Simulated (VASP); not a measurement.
K, 1 atom in the cell. It takes space group P4/mmm (No. 123, tetragonal). The conventional cell has a = 4.382 Å, b = 4.382 Å, c = 3.948 Å, α = 90.00°, β = 90.00°, γ = 90.00°. Within 5.2 Å of K (site symmetry 4/mmm) lie 6 K at 3.95 to 4.38 Å. 

- Program: VASP 6.6.1
- Task: single point
- Functional: r2SCAN
- Potentials or basis: VASP PAW PBE potentials, release 64 (K_sv)
- Cutoff: 520 eV
- k mesh: 12 × 12 × 12
- Occupations: gaussian, width 0.15 eV
- Spin: no spin polarisation
- Dipole correction: no
- Further INCAR settings: ALGO = Normal; EDIFF = 1e-06; NBANDS = 10

Potentials or basis: VASP PAW PBE potentials, release 64 (K_sv).

The run is started by

```console
$ cat potpaw_PBE.64/K_sv/POTCAR > POTCAR
$ cp INCAR.step1 INCAR
$ mpirun -np 1 vasp_std > vasp.out
$ cp INCAR.step2 INCAR
$ mpirun -np 1 vasp_std > vasp.out
```

Hardware: 1 thread of Intel(R) Xeon(R) Platinum 8488C (Sapphire Rapids), on a shared host.

Estimate the wall time of this run.

Wall time 5.6 min on 1 thread of Intel(R) Xeon(R) Platinum 8488C (Sapphire Rapids), on a shared host, peak memory 0.29 GiB. Counts: k points 196.
